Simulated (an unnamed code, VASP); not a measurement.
## One calculation of Ti2Cd, two programs

File INCAR:

```
SYSTEM = Ti2Cd
PREC = Accurate
ENCUT = 520
EDIFF = 1E-6
ISMEAR = -1
SIGMA = 0.08
LREAL = .FALSE.
LASPH = .TRUE.
NELM = 80
ALGO = Normal
ISIF = 2
LWAVE = .FALSE.
LCHARG = .TRUE.
LELF = .TRUE.
LVHAR = .TRUE.
NBANDS = 25
```

The input KPOINTS:

```
Automatic mesh
0
G
  16 16 16
  0 0 0
```

Contents of POSCAR:

```
Ti2Cd
1.0
   -1.4325000000      1.4325000000      6.6429000000
    1.4325000000     -1.4325000000      6.6429000000
    1.4325000000      1.4325000000     -6.6429000000
Ti Cd
2 1
Direct
    0.3240000000      0.3240000000      0.0000000000
    0.6760000000      0.6760000000      0.0000000000
    0.0000000000      0.0000000000      0.0000000000
```

Input for the unnamed code:

```yaml
crystal:
  lattice:
    - [-1.4325, 1.4325, 6.6429]
    - [1.4325, -1.4325, 6.6429]
    - [1.4325, 1.4325, -6.6429]
  atoms:
    - { symbol: Ti, position: [0.324, 0.324, 0.0] }
    - { symbol: Ti, position: [0.676, 0.676, 0.0] }
    - { symbol: Cd, position: [0.0, 0.0, 0.0] }
kpoints:
  mp_grid: { grid: [16, 16, 16] }
  band_path:
    path:
      - [0.0, 0.0, 0.0]
      - [0.0, 0.0, 0.5]
      - [0.25, 0.25, 0.25]
      - [0.0, 0.5, 0.0]
      - [0.0, 0.0, 0.0]
      - [0.5, 0.5, -0.5]
      - [0.2616255589, 0.7383744411, -0.2616255589]
      - [-0.2616255589, 0.2616255589, 0.2616255589]
      - [0.0, 0.0, 0.0]
    npoints: 5
scf:
  occupations: { method: fermi_dirac, width: 0.08 }
hamiltonian:
  xc: lda
  pseudopotentials: { kind: all_electron, lapw: { basis_error: 0.001 } }
output:
  forces: true
  stress: true
  eigenvalues: true
```

Change from the starting cell: zz strain of -1 %.

Alike in both runs: task single point; functional LDA; k mesh 16 × 16 × 16; occupations fermi-dirac, width 0.08 eV; no spin polarisation.

```csv
,VASP,unnamed code
version,VASP 6.6.1,unnamed code
potentials or method,"VASP PAW LDA potentials, release 64 (Ti_sv, Cd), cutoff 520 eV","all-electron LAPW, scalar-relativistic"
```

The unnamed code gave:

```
pressure (GPa)                                                : -7.2
traceless stress, the component that is largest in VASP (GPa) : 0.59
rms of the force components (eV/Å)                            : 0.083
```

Q: What did VASP give for the same quantities?

A: Pressure (GPa): -6.9; traceless stress, the component that is largest in VASP (GPa): 0.58; rms of the force components (eV/Å): 0.093.

LDA's correlation is that of Perdew and Zunger in VASP and of Perdew and Wang (1992) in the unnamed code. Atom by atom the forces differ by 0.010 eV/Å (rms over components). The unnamed code ran all-electron here, and VASP with PAW potentials.

How long it took:

|  | unnamed code | VASP |
| --- | --- | --- |
| wall time | 142 s | not given |
| run on | 1 thread | 1 core |
| processor | Arm Neoverse V1 | Intel Xeon 6975P-C (Granite Rapids) |
| launch command | `dft run input.yaml --threads 1 --pin off --max-ram 4096MiB --backend cpu --events-out ev --progress --plain --runs-dir out` | `mpirun -np 1 vasp_std > vasp.out` |

Each time is that of a single run on a shared host, so it is rough. A run may also have computed things that aren't shown. The unnamed code was a development build. These times show the scale of the cost.
